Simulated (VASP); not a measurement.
# P (P6_3/mmc) in VASP: notebook, part 3 of 3

VASP 6.6.1.

### Step 6. Relaxation of cell and atoms, PBE

INCAR reads:

```
SYSTEM = P
PREC = Accurate
ENCUT = 600
EDIFF = 1E-6
ISMEAR = 0
SIGMA = 0.1
LREAL = .False.
LASPH = .True.
NELM = 60
ALGO = Normal
ISIF = 3
LWAVE = .False.
LCHARG = .False.
GGA = PE
IBRION = 2
NSW = 100
EDIFFG = -0.01
```

KPOINTS reads:

```
Automatic mesh
0
Gamma
  15 15 6
  0 0 0
```

POSCAR reads:

```
P
1.0
    3.8556153597      0.0000000000      0.0000000000
   -1.9278076799      3.3390608487      0.0000000000
    0.0000000000      0.0000000000      9.9568849053
P
4
Direct
    0.0000000000      0.0000000000      0.2500000000
    0.0000000000      0.0000000000      0.7500000000
    0.3333333333      0.6666666667      0.7500000000
    0.6666666667      0.3333333333      0.2500000000
```

Potentials or basis: VASP PAW PBE potentials, release 64 (P).

The run is started by

```sh
$ cat potpaw_PBE.64/P/POTCAR > POTCAR
$ mpirun -np 1 vasp_std > vasp.out
```

OUTCAR:

```text
SYSTEM = P
   PREC = Accurate
   ENCUT = 600
   EDIFF = 1E-6
   ISMEAR = 0
   LREAL = .False.
   LASPH = .True.
   NELM = 60
   ISIF = 3
   GGA = PE
   IBRION = 2
   NSW = 100
   EDIFFG = -0.01

 ion  position               nearest neighbor table
   1  0.000  0.000  0.250-   4 2.23   4 2.23   4 2.23
   2  0.000  0.000  0.750-   3 2.23   3 2.23   3 2.23
   3  0.333  0.667  0.750-   2 2.23   2 2.23   2 2.23
   4  0.667  0.333  0.250-   1 2.23   1 2.23   1 2.23

  LATTYP: Found a hexagonal cell.
 ALAT       =     3.8556153597
 C/A-ratio  =     2.5824372964

  Lattice vectors:

 A1 = (   3.8556153597,   0.0000000000,   0.0000000000)
 A2 = (  -1.9278076799,   3.3390608487,   0.0000000000)
 A3 = (   0.0000000000,   0.0000000000,   9.9568849053)

Analysis of symmetry for initial positions (statically):
=====================================================================
 Subroutine PRICEL returns:
 Original cell was already a primitive cell.

 Routine SETGRP: Setting up the symmetry group for a
 hexagonal supercell.

 Subroutine GETGRP returns: Found 24 space group operations
 (whereof 12 operations were pure point group operations)
 out of a pool of 24 trial point group operations.

The static configuration has the point symmetry D_3d.
 The point group associated with its full space group is D_6h.

Analysis of symmetry for dynamics (positions and initial velocities):
=====================================================================
 Subroutine PRICEL returns:
 Original cell was already a primitive cell.

 Routine SETGRP: Setting up the symmetry group for a
 hexagonal supercell.

 Subroutine GETGRP returns: Found 24 space group operations
 (whereof 12 operations were pure point group operations)
 out of a pool of 24 trial point group operations.

The dynamic configuration has the point symmetry D_3d.
 The point group associated with its full space group is D_6h.

 Subroutine INISYM returns: Found 24 space group operations
 (whereof 12 operations are pure point group operations),
 and found     1 'primitive' translations

----------------------------------------------------------------------------------------

                                     Primitive cell

  volume of cell :     128.1863

  direct lattice vectors                    reciprocal lattice vectors
     3.855615360  0.000000000  0.000000000     0.259361971  0.149742704  0.000000000
    -1.927807680  3.339060849  0.000000000     0.000000000  0.299485408  0.000000000
     0.000000000  0.000000000  9.956884905     0.000000000  0.000000000  0.100433018

  length of vectors
     3.855615360  3.855615360  9.956884905     0.299485408  0.299485408  0.100433018

  position of ions in fractional coordinates (direct lattice)
     0.000000000  0.000000000  0.250000000
     0.000000000  0.000000000  0.750000000
     0.333333333  0.666666667  0.750000000
     0.666666667  0.333333333  0.250000000

  ion indices of the primitive-cell ions
   primitive index   ion index
                 1           1
                 2           2
                 3           3
                 4           4

----------------------------------------------------------------------------------------

 KPOINTS: Automatic mesh

Automatic generation of k-mesh.
 Grid dimensions read from file:
 generate k-points for:   15   15    6

 Generating k-lattice:

  Cartesian coordinates                     Fractional coordinates (reciprocal lattice)
     0.017290798  0.009982847  0.000000000     0.066666667  0.000000000  0.000000000
     0.000000000  0.019965694  0.000000000     0.000000000  0.066666667  0.000000000
     0.000000000  0.000000000  0.016738836     0.000000000  0.000000000  0.166666667

  Length of vectors
     0.019965694  0.019965694  0.016738836

  Shift w.r.t. Gamma in fractional coordinates (k-lattice)
     0.000000000  0.000000000  0.000000000

 Subroutine IBZKPT returns following result:
 ===========================================

 Found    108 irreducible k-points:

 Following reciprocal coordinates:
            Coordinates               Weight
  0.000000  0.000000  0.000000      1.000000
  0.066667  0.000000  0.000000      6.000000
  0.133333  0.000000  0.000000      6.000000
  0.200000  0.000000  0.000000      6.000000
  0.266667  0.000000  0.000000      6.000000
  0.333333  0.000000  0.000000      6.000000
[... 16 lines left out ...]
  0.333333  0.200000  0.000000     12.000000
  0.400000  0.200000  0.000000      6.000000
 [... further k-points ...]
   k-points           NKPTS =    108   k-points in BZ     NKDIM =    108   number of bands    NBANDS=     14
   number of dos      NEDOS =    301   number of ions     NIONS =      4
   total plane-waves  NPLWV =  81920
   dimension x,y,z NGX =    32 NGY =   32 NGZ =   80
   dimension x,y,z NGXF=    64 NGYF=   64 NGZF=  160
   ions per type =               4
   NGX,Y,Z   is equivalent  to a cutoff of  13.80, 13.80, 13.36 a.u.
   NGXF,Y,Z  is equivalent  to a cutoff of  27.60, 27.60, 26.71 a.u.
 SYSTEM =  P
   PREC   = accura    normal or accurate (medium, high low for compatibility)
   ISTART =      0    job   : 0-new  1-cont  2-samecut
   ICHARG =      2    charge: 1-file 2-atom 10-const
   ISPIN  =      1    spin polarized calculation?
   LNONCOLLINEAR =      F non collinear calculations
   LSORBIT =      F    spin-orbit coupling
   LASPH  =      T    aspherical Exc in radial PAW
   ENCUT  =  600.0 eV  44.10 Ry    6.64 a.u.   7.70  7.70 19.89*2*pi/ulx,y,z
   NELM   =     60;   NELMIN=  2; NELMDL= -5     # of ELM steps
   EDIFF  = 0.1E-05   stopping-criterion for ELM
   LREAL  =      F    real-space projection
   EDIFFG = -.1E-01   stopping-criterion for IOM
   NSW    =    100    number of steps for IOM
   IBRION =      2    ionic relax: 0-MD 1-quasi-New 2-CG
   NFREE  =      1    steps in history (QN), initial steepest desc. (CG)
   ISIF   =      3    stress and relaxation
   ISYM   =      2    0-nonsym 1-usesym 2-fastsym
   POTIM  = 0.5000    time-step for ionic-motion
   TEBEG  =    0.0;   TEEND  =   0.0 temperature during run
   PSTRESS=    0.0 pullay stress
   NELECT =      20.0000    total number of electrons
   NUPDOWN=      -1.0000    fix difference up-down
   EMIN   =  10.00;   EMAX   =-10.00  energy-range for DOS
   EFERMI =   0.00;   METHOD = LEGACY
   ISMEAR =     0;   SIGMA  =   0.10  broadening in eV -4-tet -1-fermi 0-gaus
   EFERMI_NEDOS =   21; number of points for ismear=-14 and -15
   IALGO  =     38    algorithm
   IMIX   =      4    mixing-type and parameters
     AMIX     =   0.40;   BMIX     =  1.00
     AMIX_MAG =   1.60;   BMIX_MAG =  1.00
  volume/ion in A,a.u.               =      32.05       216.26
  Fermi-wavevector in a.u.,A,eV,Ry     =   0.881328  1.665469 10.568181  0.776739
  Thomas-Fermi vector in A             =   2.001809
   LORBIT       =      0    0 simple, 1 ext, 2 COOP (PROOUT), +10 PAW based schemes
   GGA     = PE    functional components
   LHFCALC =     F    Hartree Fock is set to
   AEXX    =    0.0000 exact exchange contribution
   IVDW    =     0    specifies the selected vdW correction
   LEPSILON=     F    determine dielectric tensor
   LRPA    =     F    only Hartree local field effects (RPA)
 conjugate gradient relaxation of ions
 non-spin polarized calculation
 Gauss-broadening in eV      SIGMA  =   0.10
  energy-cutoff  :      600.00
  volume of cell :      128.19
 maximum number of plane-waves:      4312
 NGX is ok and might be reduce to    32

--------------------------------------- Ionic step        1  -------------------------------------------

 number of electron      19.9999998 magnetization

 Free energy of the ion-electron system (eV)
  ---------------------------------------------------
  ext. energy  EPLUGINS =         0.00000000
  ---------------------------------------------------
  free energy    TOTEN  =       -18.54463475 eV

  energy without entropy =      -18.51893730  energy(sigma->0) =      -18.53178603

------------------------ aborting loop because EDIFF is reached ----------------------------------------

  FORCE on cell =-STRESS in cart. coord.  units (eV):
  Direction    XX          YY          ZZ          XY          YZ          ZX
  --------------------------------------------------------------------------------------
  -------------------------------------------------------------------------------------
  Total        1.5068620      1.5068620     -0.0894895     -0.0000000      0.0000000      0.0000000
  in kB       18.8339988     18.8339988     -1.1185138     -0.0000000      0.0000000      0.0000000
  external PRESSURE =      12.1831613 kB  Pullay stress =       0.0000000 kB
[... 1337 lines left out ...]
      3      -4.3691      2.00000
      4      -4.0554      2.00000
      5      -0.1792      2.00000
      6       0.4436      2.00000
      7       1.6862      2.00000
      8       3.8347      2.00000
      9       5.3133      2.00000
     10       6.0159      1.99981
     11       7.4081      0.00000
     12       9.5677      0.00000
     13      10.1571      0.00000
     14      11.6907      0.00000

 [... further k-points ...]

[... ionic steps 4 to 23 ...]

--------------------------------------- Ionic step       24  -------------------------------------------

 number of electron      20.0000001 magnetization

------------------------ aborting loop because EDIFF is reached ----------------------------------------
[... 71 lines left out ...]
--------------------------------------- Ionic step       26  -------------------------------------------

 number of electron      20.0000001 magnetization

 Free energy of the ion-electron system (eV)
  ---------------------------------------------------
  ext. energy  EPLUGINS =         0.00000000
  ---------------------------------------------------
  free energy    TOTEN  =       -19.48293436 eV

  energy without entropy =      -19.47521212  energy(sigma->0) =      -19.47907324

 E-fermi :   7.5319     XC(G=0): -10.5193

 val. band max:        7.5102689985   @ k =   0.2000   0.2000   0.0000
 cond. band min:       7.5513202843   @ k =   0.3333   0.2667   0.0000
 fundamental gap:      0.0410512857
 Fermi energy:         7.5318525777
[... 439 lines left out ...]
  FREE ENERGIE OF THE ION-ELECTRON SYSTEM (eV)
  ---------------------------------------------------
  free  energy   TOTEN  =       -19.4829343594 eV

  energy  without entropy=      -19.4752121191  energy(sigma->0) =      -19.47907324

 reached required accuracy - stopping structural energy minimisation
```

OSZICAR:

```text
N       E                     dE             d eps       ncg     rms          rms(c)
DAV:   1     0.992985629214E+02    0.99299E+02   -0.84437E+03  3024   0.127E+03
DAV:   2    -0.103953105872E+02   -0.10969E+03   -0.10612E+03  4290   0.193E+02
DAV:   3    -0.185420750831E+02   -0.81468E+01   -0.78558E+01  4124   0.555E+01
[... 263 lines left out ...]
DAV:   3    -0.194829567329E+02    0.12188E-02   -0.26160E-03  3378   0.291E-01    0.399E-02
DAV:   4    -0.194829409600E+02    0.15773E-04   -0.13171E-04  3932   0.754E-02    0.314E-02
DAV:   5    -0.194829362071E+02    0.47529E-05   -0.67055E-06  3492   0.176E-02    0.105E-02
DAV:   6    -0.194829345620E+02    0.16451E-05   -0.59209E-07  1758   0.517E-03    0.211E-03
DAV:   7    -0.194829343594E+02    0.20260E-06   -0.53573E-08  1734   0.182E-03
  26 F= -.19482934E+02 E0= -.19479073E+02  d E =-.248472E-02
```

CONTCAR:

```text
P
   1.00000000000000
     3.9928364327422146   -0.0000000000017812   -0.0000000000000000
    -1.9964182164244186    3.4578977838878684   -0.0000000000000000
     0.0000000000000000    0.0000000000000000    4.9168023348052516
  P
     4
Direct
     0.0000000000000000    0.0000000000000000    0.2500000000000000
     0.0000000000000000    0.0000000000000000    0.7500000000000000
     0.3333333332999970    0.6666666667000030    0.7500000000000000
     0.6666666667000030    0.3333333332999970    0.2500000000000000

  0.00000000E+00  0.00000000E+00  0.00000000E+00
  0.00000000E+00  0.00000000E+00  0.00000000E+00
  0.00000000E+00  0.00000000E+00  0.00000000E+00
  0.00000000E+00  0.00000000E+00  0.00000000E+00
```

It took 83 min on 1 thread of Intel Xeon 8259CL, shared host; peak memory 0.41 GiB.

Results:

- Free energy: -19.4829 eV
- Relaxed volume: 16.97 Å³/atom
- Relaxed cell: a = 3.993 Å, b = 3.993 Å, c = 4.917 Å, α = 90.00°, β = 90.00°, γ = 120.00°
- Space group after relaxing (to 0.1 Å): P6_3/mmc (No. 194)
- Pressure after relaxing: 0.0 GPa
- Band gap on the k mesh: zero (bands 10 and 11 overlap by 1.40 eV)

Final structure:
```
CELL_PARAMETERS angstrom
3.99284 0.00000 0.00000
-1.99642 3.45790 0.00000
0.00000 0.00000 4.91680
ATOMIC_POSITIONS crystal
P 0.00000 0.00000 0.25000
P 0.00000 0.00000 0.75000
P 0.33333 0.66667 0.75000
P 0.66667 0.33333 0.25000
```

Caveat: the volume moved by over 15 % at a fixed basis, so the end points are rough.

### Step 7. The runs side by side

```csv
task,cell,k mesh,cutoff (eV),gap on the mesh (eV),pressure (GPa),relaxed volume (Å³/atom)
single point,"a = 3.296, b = 3.296, c = 3.221 Å, angles 90.0, 90.0, 120.0°, 2 atoms, atomic positions A",21 × 21 × 18,520,none,-0.2,-
relaxation of cell and atoms,"relaxed from a = 3.299, b = 3.299, c = 3.215 Å, angles 90.0, 90.0, 120.0°, 2 atoms, atomic positions A",21 × 21 × 18,600,none,0.0,15.13
relaxation of cell and atoms,"relaxed from a = 3.391, b = 3.391, c = 6.069 Å, angles 90.0, 90.0, 120.0°, 4 atoms, atomic positions B",15 × 15 × 8,600,none,0.0,15.10
relaxation of cell and atoms,"relaxed from a = 3.997, b = 3.997, c = 4.920 Å, angles 90.0, 90.0, 120.0°, 4 atoms, atomic positions C",15 × 15 × 10,600,none,0.0,16.93
relaxation of cell and atoms,"relaxed from a = 3.856, b = 3.856, c = 9.957 Å, angles 90.0, 90.0, 120.0°, 4 atoms, atomic positions C",15 × 15 × 6,600,none,0.0,16.97
```

Alike in all rows: level PBE; potentials or basis VASP PAW PBE potentials, release 64 (P); no spin polarisation; smearing gaussian 0.1 eV.

Caveats: the volume moved by over 15 % at a fixed basis, so the end points are rough (at least some runs).

Total energies depend on the potentials used, so only differences within one code and one set of settings carry meaning.

The gap in the log of VASP goes by the Fermi energy; the results here count the filled bands.